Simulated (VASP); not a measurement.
**PbO: single point with PBE**

The system is PbO.

```xyz
4
Lattice="3.9943 0.0000 0.0000 0.0000 3.9545 0.0000 0.0000 0.0000 5.0220" Properties=species:S:1:pos:R:3 pbc="T T T"
Pb    0.0000    1.9773    1.1807
Pb    1.9971    0.0000    3.8413
O     0.0000    0.0000    0.0000
O     1.9971    1.9773    0.0000
```

This cell differs from its parent crystal: strain +0.0050 x Voigt [1, -1, 0, 0, 0, 0].

| Property | Result |
| --- | --- |
| Program | VASP 6.6.1 |
| Task | single point |
| Functional | PBE |
| Potentials or basis | VASP PAW PBE potentials, release 64 (Pb_d, O) |
| Cutoff | 520 eV |
| k mesh | 8 × 8 × 6 |
| Occupations | gaussian, width 0.05 eV |
| Spin | no spin polarisation |
| Dipole correction | no |
| Further INCAR settings | ALGO = Normal; EDIFF = 1e-07; NBANDS = 28 |

The pressure is 5.0 GPa and the largest force is 0.498 eV/Å. The band gap on the k mesh is 1.24 eV (least direct gap 2.32 eV).

Forces in eV/Å, atoms in the order of the input:
```
Pb   0.000  0.000  0.498
Pb   0.000  0.000 -0.498
O    0.000  0.000 -0.087
O    0.000  0.000  0.087
```

Stress tensor (GPa, compression positive):
```
4.90 0.00 0.00
0.00 5.69 0.00
0.00 0.00 4.29
```

Levels at points of the mesh, in eV from the valence-band top:
```
           k point  band 17  band 18  band 19  band 20  band 21  band 22  band 23  band 24
(0.00, 0.00, 0.00)    -1.74    -1.74    -1.69    -0.01     2.36     5.44     5.61     5.76
(0.50, 0.00, 0.00)    -3.06    -3.06    -1.67    -1.67     3.39     3.39     6.53     6.53
(0.00, 0.50, 0.00)    -3.06    -3.06    -1.67    -1.67     3.41     3.41     6.59     6.59
(0.50, 0.50, 0.00)    -1.66    -1.66    -1.08    -1.08     1.24     1.24     5.31     5.31
(0.00, 0.00, 0.50)    -1.78    -1.76    -1.72    -0.96     1.95     3.96     4.14     4.27
(0.50, 0.00, 0.50)    -3.03    -3.03    -1.00    -1.00     3.05     3.05     6.42     6.42
(0.00, 0.50, 0.50)    -3.03    -3.03    -1.02    -1.02     3.11     3.11     6.30     6.30
(0.50, 0.50, 0.50)    -2.23    -2.23    -1.09    -1.09     3.48     3.48     4.74     4.74
```

It took 6.4 min on 1 thread of Intel Xeon 8259CL, on a shared host, peak memory 0.28 GiB.

Caveat: the cell differs from its parent crystal (strain +0.0050 x Voigt [1, -1, 0, 0, 0, 0]); the cell stands under pressure; spin-orbit coupling is left out, which moves the levels of the heavy elements. A k mesh can miss the band edges.
